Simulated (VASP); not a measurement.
# MgO (P6_3/mmc) in VASP: notebook

MgO is run at these levels: LDA; tasks: single point.

Program: VASP 6.6.1. These are calculated values, not measurements. Logs are shortened: lines on timing, memory, paths and dates and some standing lists are left out, and cuts for length are marked.

## Step 1: The cell of the first run

It takes space group P6_3/mmc (No. 194, hexagonal). The conventional cell has a = 3.451 Å, b = 3.451 Å, c = 4.138 Å, α = 90.00°, β = 90.00°, γ = 120.00°. Mg (site symmetry -6m2) has 5 O at 1.99 to 2.07 Å within 2.6 Å. O (site symmetry -6m2) has 5 Mg at 1.99 to 2.07 Å within 2.6 Å.

## Step 2: Single point, LDA

File INCAR:

```
ALGO     = Normal         # electronic algorithm
EDIFF    = 1E-6           # SCF threshold, eV
ENCUT    = 600            # plane-wave cutoff, eV
GGA_COMPAT= F            
ISIF     = 2              # what is computed and relaxed
ISMEAR   = 0              # smearing method
LASPH    = T              # aspherical terms in the spheres
LCHARG   = F              # write CHGCAR
LREAL    = F              # projectors in reciprocal space
LWAVE    = F              # write WAVECAR
NBANDS   = 16             # bands
NELM     = 120            # most SCF steps
PREC     = Accurate       # precision mode
SIGMA    = 0.01           # smearing width, eV
```

File KPOINTS:

```
k-points
0
Gamma
  6 6 6
```

File POSCAR:

```
MgO
1.0
    3.4510250561      0.0000000000      0.0000000000
   -1.7255125280      2.9886753677      0.0000000000
    0.0000000000      0.0000000000      4.1376586438
Mg O
2 2
Direct
    0.6666666667      0.3333333333      0.7500000000
    0.3333333333      0.6666666667      0.2500000000
    0.6666666667      0.3333333333      0.2500000000
    0.3333333333      0.6666666667      0.7500000000
```

Potentials or basis: VASP PAW LDA potentials, release 64 (Mg, O).

On the command line:

```console
> cat potpaw_LDA.64/Mg/POTCAR potpaw_LDA.64/O/POTCAR > POTCAR
> mpirun -np 1 vasp_std > vasp.out
```

OUTCAR:

```text
EDIFF = 1E-6
   ENCUT = 600
   ISIF = 2
   ISMEAR = 0
   LASPH = T
   LREAL = F
   NELM = 120
   PREC = Accurate

 ion  position               nearest neighbor table
   1  0.667  0.333  0.750-   4 1.99   4 1.99   4 1.99   3 2.07   3 2.07   2 2.87   2 2.87   2 2.87
                             2 2.87   2 2.87   2 2.87
   2  0.333  0.667  0.250-   3 1.99   3 1.99   3 1.99   4 2.07   4 2.07   1 2.87   1 2.87   1 2.87
                             1 2.87   1 2.87   1 2.87
   3  0.667  0.333  0.250-   2 1.99   2 1.99   2 1.99   1 2.07   1 2.07
   4  0.333  0.667  0.750-   1 1.99   1 1.99   1 1.99   2 2.07   2 2.07

  LATTYP: Found a hexagonal cell.
 ALAT       =     3.4510250561
 C/A-ratio  =     1.1989651123

  Lattice vectors:

 A1 = (   3.4510250561,   0.0000000000,   0.0000000000)
 A2 = (  -1.7255125280,   2.9886753677,   0.0000000000)
 A3 = (   0.0000000000,   0.0000000000,   4.1376586438)

Analysis of symmetry for initial positions (statically):
=====================================================================
 Subroutine PRICEL returns:
 Original cell was already a primitive cell.

 Routine SETGRP: Setting up the symmetry group for a
 hexagonal supercell.

 Subroutine GETGRP returns: Found 24 space group operations
 (whereof 12 operations were pure point group operations)
 out of a pool of 24 trial point group operations.

The static configuration has the point symmetry D_3d.
 The point group associated with its full space group is D_6h.

Analysis of symmetry for dynamics (positions and initial velocities):
=====================================================================
 Subroutine PRICEL returns:
 Original cell was already a primitive cell.

 Routine SETGRP: Setting up the symmetry group for a
 hexagonal supercell.

 Subroutine GETGRP returns: Found 24 space group operations
 (whereof 12 operations were pure point group operations)
 out of a pool of 24 trial point group operations.

The dynamic configuration has the point symmetry D_3d.
 The point group associated with its full space group is D_6h.

 Subroutine INISYM returns: Found 24 space group operations
 (whereof 12 operations are pure point group operations),
 and found     1 'primitive' translations

----------------------------------------------------------------------------------------

                                     Primitive cell

  volume of cell :      42.6758

  direct lattice vectors                    reciprocal lattice vectors
     3.451025056  0.000000000  0.000000000     0.289768977  0.167298197  0.000000000
    -1.725512528  2.988675368  0.000000000     0.000000000  0.334596394  0.000000000
     0.000000000  0.000000000  4.137658644     0.000000000  0.000000000  0.241682576

  length of vectors
     3.451025056  3.451025056  4.137658644     0.334596394  0.334596394  0.241682576

  position of ions in fractional coordinates (direct lattice)
     0.666666667  0.333333333  0.750000000
     0.333333333  0.666666667  0.250000000
     0.666666667  0.333333333  0.250000000
     0.333333333  0.666666667  0.750000000

  ion indices of the primitive-cell ions
   primitive index   ion index
                 1           1
                 2           2
                 3           3
                 4           4

----------------------------------------------------------------------------------------

 KPOINTS: k-points

Automatic generation of k-mesh.
 Grid dimensions read from file:
 generate k-points for:    6    6    6

 Generating k-lattice:

  Cartesian coordinates                     Fractional coordinates (reciprocal lattice)
     0.048294829  0.027883033  0.000000000     0.166666667  0.000000000  0.000000000
     0.000000000  0.055766066  0.000000000     0.000000000  0.166666667  0.000000000
     0.000000000  0.000000000  0.040280429     0.000000000  0.000000000  0.166666667

  Length of vectors
     0.055766066  0.055766066  0.040280429

  Shift w.r.t. Gamma in fractional coordinates (k-lattice)
     0.000000000  0.000000000  0.000000000

 Subroutine IBZKPT returns following result:
 ===========================================

 Found     28 irreducible k-points:

 Following reciprocal coordinates:
            Coordinates               Weight
  0.000000  0.000000  0.000000      1.000000
  0.166667  0.000000  0.000000      6.000000
  0.333333  0.000000  0.000000      6.000000
  0.500000  0.000000  0.000000      3.000000
  0.166667  0.166667  0.000000      6.000000
  0.333333  0.166667  0.000000     12.000000
[... 16 lines left out ...]
  0.166667  0.000000  0.500000      6.000000
  0.333333  0.000000  0.500000      6.000000
 [... further k-points ...]
   k-points           NKPTS =     28   k-points in BZ     NKDIM =     28   number of bands    NBANDS=     16
   number of dos      NEDOS =    301   number of ions     NIONS =      4
   total plane-waves  NPLWV =  28224
   dimension x,y,z NGX =    28 NGY =   28 NGZ =   36
   dimension x,y,z NGXF=    56 NGYF=   56 NGZF=   72
   ions per type =               2   2
   NGX,Y,Z   is equivalent  to a cutoff of  13.49, 13.49, 14.46 a.u.
   NGXF,Y,Z  is equivalent  to a cutoff of  26.98, 26.98, 28.93 a.u.
 SYSTEM =  unknown system
   PREC   = accura    normal or accurate (medium, high low for compatibility)
   ISTART =      0    job   : 0-new  1-cont  2-samecut
   ICHARG =      2    charge: 1-file 2-atom 10-const
   ISPIN  =      1    spin polarized calculation?
   LNONCOLLINEAR =      F non collinear calculations
   LSORBIT =      F    spin-orbit coupling
   LASPH  =      T    aspherical Exc in radial PAW
   ENCUT  =  600.0 eV  44.10 Ry    6.64 a.u.   6.89  6.89  8.26*2*pi/ulx,y,z
   NELM   =    120;   NELMIN=  2; NELMDL= -5     # of ELM steps
   EDIFF  = 0.1E-05   stopping-criterion for ELM
   LREAL  =      F    real-space projection
   EDIFFG = 0.1E-04   stopping-criterion for IOM
   NSW    =      0    number of steps for IOM
   IBRION =     -1    ionic relax: 0-MD 1-quasi-New 2-CG
   NFREE  =      0    steps in history (QN), initial steepest desc. (CG)
   ISIF   =      2    stress and relaxation
   ISYM   =      2    0-nonsym 1-usesym 2-fastsym
   POTIM  = 0.5000    time-step for ionic-motion
   TEBEG  =    0.0;   TEEND  =   0.0 temperature during run
   PSTRESS=    0.0 pullay stress
   NELECT =      16.0000    total number of electrons
   NUPDOWN=      -1.0000    fix difference up-down
   EMIN   =  10.00;   EMAX   =-10.00  energy-range for DOS
   EFERMI =   0.00;   METHOD = LEGACY
   ISMEAR =     0;   SIGMA  =   0.01  broadening in eV -4-tet -1-fermi 0-gaus
   EFERMI_NEDOS =   21; number of points for ismear=-14 and -15
   IALGO  =     38    algorithm
   IMIX   =      4    mixing-type and parameters
     AMIX     =   0.40;   BMIX     =  1.00
     AMIX_MAG =   1.60;   BMIX_MAG =  1.00
  volume/ion in A,a.u.               =      10.67        72.00
  Fermi-wavevector in a.u.,A,eV,Ry     =   1.180468  2.230762 18.959791  1.393505
  Thomas-Fermi vector in A             =   2.316760
   LORBIT       =      0    0 simple, 1 ext, 2 COOP (PROOUT), +10 PAW based schemes
   GGA     = CA    functional components
   LHFCALC =     F    Hartree Fock is set to
   AEXX    =    0.0000 exact exchange contribution
   IVDW    =     0    specifies the selected vdW correction
   LEPSILON=     F    determine dielectric tensor
   LRPA    =     F    only Hartree local field effects (RPA)
 non-spin polarized calculation
 Gauss-broadening in eV      SIGMA  =   0.01
  energy-cutoff  :      600.00
  volume of cell :       42.68
 maximum number of plane-waves:      1443
 NGX is ok and might be reduce to    28

 number of electron      15.9999999 magnetization

 Free energy of the ion-electron system (eV)
  ---------------------------------------------------
  ext. energy  EPLUGINS =         0.00000000
  ---------------------------------------------------
  free energy    TOTEN  =       -26.53304628 eV

  energy without entropy =      -26.53304628  energy(sigma->0) =      -26.53304628

 E-fermi :   1.9570     XC(G=0): -10.7378

 val. band max:        1.8836709175   @ k =   0.0000   0.0000   0.0000
 cond. band min:       5.3726000058   @ k =   0.0000   0.0000   0.0000
 fundamental gap:      3.4889290883
 Fermi energy:         1.9570208950

 k-point     1 :       0.0000    0.0000    0.0000
  band No.  band energies     occupation
      1     -14.9156      2.00000
      2     -13.3602      2.00000
      3      -1.9350      2.00000
      4       0.0628      2.00000
      5       0.0628      2.00000
      6       1.0303      2.00000
[... 8 lines left out ...]
     15      17.4042      0.00000
     16      17.5669      0.00000

 k-point     2 :       0.1667    0.0000    0.0000
  band No.  band energies     occupation
      1     -14.7674      2.00000
      2     -13.3868      2.00000
      3      -1.7129      2.00000
      4      -0.4059      2.00000
      5      -0.1394      2.00000
      6       0.4838      2.00000
[... 8 lines left out ...]
     15      16.5477      0.00000
     16      16.6559      0.00000

 k-point     3 :       0.3333    0.0000    0.0000
  band No.  band energies     occupation
      1     -14.4053      2.00000
      2     -13.5003      2.00000
      3      -1.4064      2.00000
      4      -1.1202      2.00000
      5      -0.4444      2.00000
      6      -0.0008      2.00000
[... 8 lines left out ...]
     15      15.9910      0.00000
     16      16.5996      0.00000

 k-point     4 :       0.5000    0.0000    0.0000
  band No.  band energies     occupation
      1     -14.1353      2.00000
      2     -13.6431      2.00000
      3      -1.8546      2.00000
      4      -0.6066      2.00000
      5      -0.5712      2.00000
      6      -0.1605      2.00000
[... 8 lines left out ...]
     15      16.5915      0.00000
     16      16.7418      0.00000

 k-point     5 :       0.1667    0.1667    0.0000
  band No.  band energies     occupation
      1     -14.5096      2.00000
      2     -13.4587      2.00000
      3      -1.3005      2.00000
      4      -1.0644      2.00000
      5      -0.5876      2.00000
      6       0.2861      2.00000
[... 8 lines left out ...]
     15      16.2642      0.00000
     16      16.2945      0.00000

 k-point     6 :       0.3333    0.1667    0.0000
  band No.  band energies     occupation
      1     -14.1469      2.00000
      2     -13.6310      2.00000
      3      -1.7768      2.00000
      4      -0.6421      2.00000
      5      -0.6229      2.00000
      6      -0.0764      2.00000
[... 8 lines left out ...]
     15      16.4871      0.00000
     16      16.7068      0.00000
[... 267 lines left out ...]
 k-point    21 :       0.3333    0.3333    0.3333
  band No.  band energies     occupation
      1     -13.7954      2.00000
      2     -13.7954      2.00000
      3      -1.6590      2.00000
      4      -1.6590      2.00000
      5      -1.3833      2.00000
      6       0.0151      2.00000
[... 8 lines left out ...]
     15      17.3931      0.00000
     16      19.5725      0.00000

 k-point    22 :       0.0000    0.0000    0.5000
  band No.  band energies     occupation
      1     -14.1469      2.00000
      2     -14.1469      2.00000
      3      -0.6346      2.00000
      4      -0.6346      2.00000
      5       0.5246      2.00000
      6       0.5246      2.00000
[... 8 lines left out ...]
     15      17.7584      0.00000
     16      17.7584      0.00000

 k-point    23 :       0.1667    0.0000    0.5000
  band No.  band energies     occupation
      1     -14.0669      2.00000
      2     -14.0669      2.00000
      3      -1.1508      2.00000
      4      -1.1508      2.00000
      5       0.4577      2.00000
      6       0.4577      2.00000
[... 8 lines left out ...]
     15      17.4844      0.00000
     16      17.4844      0.00000

 k-point    24 :       0.3333    0.0000    0.5000
  band No.  band energies     occupation
      1     -13.9014      2.00000
      2     -13.9014      2.00000
      3      -1.8775      2.00000
      4      -1.8775      2.00000
      5       0.3289      2.00000
      6       0.3289      2.00000
[... 8 lines left out ...]
     15      16.8192      0.00000
     16      16.8192      0.00000

 [... further k-points ...]

------------------------ aborting loop because EDIFF is reached ----------------------------------------

  FORCE on cell =-STRESS in cart. coord.  units (eV):
  Direction    XX          YY          ZZ          XY          YZ          ZX
  --------------------------------------------------------------------------------------
  -------------------------------------------------------------------------------------
  Total       -0.5355850     -0.5355850     -0.5005577     -0.0000000     -0.0000000      0.0000000
  in kB      -20.1074727    -20.1074727    -18.7924405     -0.0000000     -0.0000000      0.0000000
  external PRESSURE =     -19.6691286 kB  Pullay stress =       0.0000000 kB

 VOLUME and BASIS-vectors are now :
 -----------------------------------------------------------------------------
  energy-cutoff  :      600.00
  volume of cell :       42.68
      direct lattice vectors                 reciprocal lattice vectors
     3.451025056  0.000000000  0.000000000     0.289768977  0.167298197  0.000000000
    -1.725512528  2.988675368  0.000000000     0.000000000  0.334596394  0.000000000
     0.000000000  0.000000000  4.137658644     0.000000000  0.000000000  0.241682576

 POSITION                                       TOTAL-FORCE (eV/Angst)
 -----------------------------------------------------------------------------------
      1.72551      0.99623      3.10324        -0.000000      0.000000     -0.000000
     -0.00000      1.99245      1.03441        -0.000000     -0.000000     -0.000000
      1.72551      0.99623      1.03441         0.000000     -0.000000      0.000000
     -0.00000      1.99245      3.10324        -0.000000      0.000000      0.000000
 -----------------------------------------------------------------------------------
    total drift:                               -0.000000      0.000000     -0.000000

  FREE ENERGIE OF THE ION-ELECTRON SYSTEM (eV)
  ---------------------------------------------------
  free  energy   TOTEN  =       -26.5330462758 eV

  energy  without entropy=      -26.5330462758  energy(sigma->0) =      -26.53304628
```

It took 32 s on 1 thread of Intel Xeon 8259CL, shared host; peak memory 0.16 GiB.

Results:

```
Free energy            : -26.5330 eV
Pressure               : -2.0 GPa
Band gap on the k mesh : 3.49 eV
```

## Step 3: Single point, LDA

This run uses another cell than the first one, of 9.77 Å³/atom.

File INCAR:

```
PREC     = Accurate       # precision mode
ENCUT    = 600            # plane-wave cutoff, eV
EDIFF    = 1E-6           # SCF threshold, eV
ISMEAR   = 0              # smearing method
SIGMA    = 0.01           # smearing width, eV
LREAL    = False          # projectors in reciprocal space
LASPH    = True           # aspherical terms in the spheres
NELM     = 120            # most SCF steps
ALGO     = Normal         # electronic algorithm
ISIF     = 2              # what is computed and relaxed
LWAVE    = False          # write WAVECAR
LCHARG   = False          # write CHGCAR
NBANDS   = 16             # bands
GGA_COMPAT= False
```

File KPOINTS:

```
regular mesh
0
Gamma
  12 12 6
```

File POSCAR:

```
MgO
1.0
    3.3465343572      0.0000000000      0.0000000000
   -1.6732671786      2.8981837680      0.0000000000
    0.0000000000      0.0000000000      4.0279805835
Mg O
2 2
Direct
    0.6666666667      0.3333333333      0.7500000000
    0.3333333333      0.6666666667      0.2500000000
    0.6666666667      0.3333333333      0.2500000000
    0.3333333333      0.6666666667      0.7500000000
```

Potentials or basis: VASP PAW LDA potentials, release 64 (Mg, O).

On the command line:

```console
> cat potpaw_LDA.64/Mg/POTCAR potpaw_LDA.64/O/POTCAR > POTCAR
> mpirun -np 1 vasp_std > vasp.out
```

OUTCAR:

```text
PREC = Accurate
   ENCUT = 600
   EDIFF = 1E-6
   ISMEAR = 0
   LREAL = False
   LASPH = True
   NELM = 120
   ISIF = 2

 ion  position               nearest neighbor table
   1  0.667  0.333  0.750-   4 1.93   4 1.93   4 1.93   3 2.01   3 2.01   2 2.79   2 2.79   2 2.79
                             2 2.79   2 2.79   2 2.79
   2  0.333  0.667  0.250-   3 1.93   3 1.93   3 1.93   4 2.01   4 2.01   1 2.79   1 2.79   1 2.79
                             1 2.79   1 2.79   1 2.79
   3  0.667  0.333  0.250-   2 1.93   2 1.93   2 1.93   1 2.01   1 2.01
   4  0.333  0.667  0.750-   1 1.93   1 1.93   1 1.93   2 2.01   2 2.01

[... 660 lines left out ...]
  --------------------------------------------------------------------------------------
  -------------------------------------------------------------------------------------
  Total        3.2177001      3.2177001      3.1794394      0.0000000     -0.0000000      0.0000000
  in kB      131.9615987    131.9615987    130.3924818      0.0000000     -0.0000000      0.0000000
  external PRESSURE =     131.4385597 kB  Pullay stress =       0.0000000 kB

 VOLUME and BASIS-vectors are now :
 -----------------------------------------------------------------------------
  energy-cutoff  :      600.00
  volume of cell :       39.07
      direct lattice vectors                 reciprocal lattice vectors
     3.346534357  0.000000000  0.000000000     0.298816595  0.172521841  0.000000000
    -1.673267179  2.898183768  0.000000000     0.000000000  0.345043683  0.000000000
     0.000000000  0.000000000  4.027980583     0.000000000  0.000000000  0.248263362

 POSITION                                       TOTAL-FORCE (eV/Angst)
 -----------------------------------------------------------------------------------
      1.67327      0.96606      3.02099        -0.000000      0.000000     -0.000000
     -0.00000      1.93212      1.00700         0.000000     -0.000000     -0.000000
      1.67327      0.96606      1.00700        -0.000000      0.000000     -0.000000
     -0.00000      1.93212      3.02099         0.000000     -0.000000      0.000000
 -----------------------------------------------------------------------------------
    total drift:                               -0.000000      0.000000     -0.000000

  FREE ENERGIE OF THE ION-ELECTRON SYSTEM (eV)
  ---------------------------------------------------
  free  energy   TOTEN  =       -26.4111304977 eV

  energy  without entropy=      -26.4111304977  energy(sigma->0) =      -26.41113050
```

OSZICAR:

```text
N       E                     dE             d eps       ncg     rms          rms(c)
DAV:   1     0.648129743439E+02    0.64813E+02   -0.84104E+03  2432   0.102E+03
DAV:   2    -0.268678957224E+02   -0.91681E+02   -0.84084E+02  3432   0.212E+02
DAV:   3    -0.306384915249E+02   -0.37706E+01   -0.37591E+01  2776   0.435E+01
DAV:   4    -0.306533223107E+02   -0.14831E-01   -0.14830E-01  2864   0.314E+00
DAV:   5    -0.306533901082E+02   -0.67798E-04   -0.67797E-04  2760   0.196E-01    0.113E+01
DAV:   6    -0.265880967411E+02    0.40653E+01   -0.97517E+00  2520   0.250E+01    0.331E+00
DAV:   7    -0.264814813400E+02    0.10662E+00   -0.16249E-01  2496   0.319E+00    0.205E+00
DAV:   8    -0.264136012030E+02    0.67880E-01   -0.98353E-02  2696   0.306E+00    0.485E-01
DAV:   9    -0.264110563440E+02    0.25449E-02   -0.52630E-03  2824   0.626E-01    0.123E-01
DAV:  10    -0.264111352719E+02   -0.78928E-04   -0.16139E-04  2600   0.110E-01    0.139E-02
DAV:  11    -0.264111309564E+02    0.43154E-05   -0.15550E-05  3000   0.306E-02    0.880E-03
DAV:  12    -0.264111304977E+02    0.45879E-06   -0.13586E-06  1664   0.958E-03
   1 F= -.26411130E+02 E0= -.26411130E+02  d E =-.948779E-58
```

Run time: 71 s. Hardware: 1 thread of Intel Xeon 8259CL, shared host; peak memory 0.18 GiB.

What came out:

* Free energy: -26.4111 eV
* Pressure: 13.1 GPa
* Band gap on the k mesh: 3.95 eV

Caveat: the cell stands under pressure. A k mesh can miss the band edges.
